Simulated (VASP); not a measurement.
Runs of VASP 6.6.1 on KF. The structure is that of space group P4/mmm (No. 123), or close to it. The cells are those of the table. The cell was generated, and may not be a known phase.

```csv
task,cell,k mesh,cutoff (eV),smearing,gap on the mesh (eV),pressure (GPa)
single point,"a = 6.009, b = 6.009, c = 4.776 Å, 2 atoms",6 × 6 × 6,520,gaussian 0.02 eV,3.69,0.0
single point,"a = 4.992, b = 4.992, c = 4.753 Å, 2 atoms",6 × 6 × 4,520,gaussian 0.1 eV,3.38,(a)
single point,"a = 3.431, b = 3.431, c = 3.957 Å, 2 atoms",6 × 6 × 4,520,gaussian 0.1 eV,(b),24.2
single point,"a = 6.009, b = 6.009, c = 4.776 Å, 2 atoms",4 × 4 × 6,520,gaussian 0.02 eV,3.69,0.0
relaxation of cell and atoms,"relaxed from a = 6.009, b = 6.009, c = 4.776 Å, 2 atoms",4 × 4 × 6,600,gaussian 0.02 eV,3.70,0.0
```

Alike in all rows: level PBE; potentials or basis VASP PAW PBE potentials, release 64 (K_sv, F); no spin polarisation.

Q: Estimate the missing entries.

A: (a) 0.2; (b) 1.92.

Caveats: the stress differs along the axes, from 3 to 67 GPa (at least some runs); the relaxation moved the vacuum too, so the length across it says nothing of the material (at least some runs).

A k mesh can miss the band edges.

Wall-clock times with 2 atoms in the input: PBE single point (4 runs), 11 to 61 s each; PBE cell relaxation, 60 s. They ran on one MPI rank of AMD EPYC 9R45 (Zen 5). Launch command: `mpirun -np 1 vasp_std > vasp.out`. Each time covers all that its run computed. The hosts were shared, so the times are rough.
